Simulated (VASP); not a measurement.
Here is a VASP 6.6.1 calculation.

File INCAR:

```
PREC = Accurate ; ENCUT = 500
EDIFF = 1E-6 ; ISMEAR = -1
SIGMA = 0.01 ; LREAL = False
LASPH = True ; NELM = 120
ALGO = Normal ; ISIF = 2
LWAVE = False ; LCHARG = False
GGA = PE ; NBANDS = 21
GGA_COMPAT = False
```

The input KPOINTS:

```
regular mesh
0
Gamma
  7 7 7
```

Contents of POSCAR:

```
Sn
1.0
    0.0000000000      3.2333430000      3.2333430000
    3.2333430000      0.0000000000      3.2333430000
    3.2333430000      3.2333430000      0.0000000000
Sn
2
Direct
    0.0000000000      0.0000000000      0.0000000000
    0.2500000000      0.2500000000      0.2500000000
```

Potentials or basis: VASP PAW PBE potentials, release 64 (Sn_d).

The run is started by

```console
$ cat potpaw_PBE.64/Sn_d/POTCAR > POTCAR
$ mpirun -np 1 vasp_std > vasp.out
```

Problem. What does it give for the band gap on the k mesh?

Solution. Zero (bands 14 and 15 overlap by 0.04 eV).

Problem. Estimate the pressure.

Solution. 3.8 GPa.

Caveat: the cell stands under pressure; spin-orbit coupling is left out, which moves the levels of the heavy elements.

The PBE single point behind this (2 atoms in its input) took 32 s of wall time on one MPI rank of Intel Xeon (Emerald Rapids). The host was shared with other jobs.
